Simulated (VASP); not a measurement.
**Si2Cl: single point with PBE**

Crystal: Si2Cl.

```
CELL_PARAMETERS angstrom
0.00000 3.15950 3.15950
3.15950 0.00000 3.15950
3.15950 3.15950 0.00000
ATOMIC_POSITIONS crystal
Si 0.25000 0.25000 0.25000
Si 0.75000 0.75000 0.75000
Cl 0.00000 0.00000 0.00000
```

```json
{
 "Program": "VASP 6.6.1",
 "Task": "single point",
 "Functional": "PBE",
 "Potentials or basis": "VASP PAW PBE potentials, release 64 (Si, Cl)",
 "Cutoff": "400 eV",
 "k mesh": "12 × 12 × 12",
 "Occupations": "gaussian, width 0.1 eV",
 "Spin": "no spin polarisation",
 "Dipole correction": "no",
 "k mesh for the DOS": "18 × 18 × 18",
 "Occupations for the DOS": "tetrahedron",
 "Further INCAR settings": "ALGO = Normal; EDIFF = 1e-06; NBANDS = 14"
}
```

```yaml
Valence_electrons_inside_the_program's_atomic_spheres: Si 1.48; Cl 5.00
```

Levels at points of the mesh, in eV from the Fermi level:
```tsv
k point	band 4	band 5	band 6	band 7	band 8	band 9	band 10	band 11	band 12	band 13
(0.00, 0.00, 0.00)	-5.47	-5.47	-3.43	-1.28	-1.28	-1.28	3.60	3.60	3.60	4.76
(0.50, 0.00, 0.00)	-5.89	-5.89	-1.73	-0.52	-0.52	1.36	2.43	2.60	2.60	6.94
(0.50, 0.50, 0.00)	-6.55	-5.94	-2.75	-1.43	1.41	1.41	3.80	3.80	5.15	5.64
```

Run time: 2.9 min on 1 thread of Intel(R) Xeon(R) Processor (Emerald Rapids), on a shared host, peak memory 0.22 GiB.

Caveat: an odd number of electrons without spin polarisation forces a metal; a magnetic or distorted state may lie lower.
